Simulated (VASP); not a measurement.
Input of a VASP 6.6.1 run:

Contents of INCAR:

```
SYSTEM = Er2AlAs3
PREC = Accurate
ENCUT = 690
EDIFF = 1E-6
ISMEAR = 0
SIGMA = 0.1
LREAL = .False.
LASPH = .True.
NELM = 300
ALGO = All
ISIF = 2
LWAVE = .False.
LCHARG = .False.
GGA = PE
NBANDS = 40
GGA_COMPAT = .False.
LMAXMIX = 6
ISEARCH = 1
KPAR = 4
```

Contents of KPOINTS:

```
Automatic mesh
0
Gamma
  12 12 6
  0 0 0
```

File POSCAR:

```
Er2AlAs3
1.0
    4.4849865844      0.0000000000      0.0000000000
   -2.2424932922      3.8841123178      0.0000000000
    0.0000000000      0.0000000000      7.4178151719
Er Al As
2 1 3
Direct
    0.3333333333      0.6666666667      0.2636007665
    0.3333333333      0.6666666667      0.7363992335
    0.6666666667      0.3333333333      0.0000000000
    0.6666666667      0.3333333333      0.5000000000
    0.0000000000      0.0000000000      0.0000000000
    0.0000000000      0.0000000000      0.5000000000
```

Potentials or basis: VASP PAW PBE potentials, release 64 (Er, Al, As).

The run is started by

```bash
$ cat potpaw_PBE.64/Er/POTCAR potpaw_PBE.64/Al/POTCAR potpaw_PBE.64/As/POTCAR > POTCAR
$ mpirun -np 4 vasp_std > vasp.out
```

(1) Predict the pressure.

(2) Estimate the largest force.

(3) Predict the band gap on the k mesh.

Answers

(1) 0.5 GPa.

(2) 0.104 eV/Å.

(3) zero (bands 31 and 32 overlap by 0.10 eV).

Caveat: spin-orbit coupling is left out, which moves the levels of the heavy elements; semilocal functionals describe open f shells poorly, which spoils levels, moments and volumes.

Time and hardware: the PBE single point behind this (6 atoms in its input) needed 7.7 min of wall time on 4 MPI ranks of AMD EPYC 9R45 (Zen 5). The host was shared with other jobs.
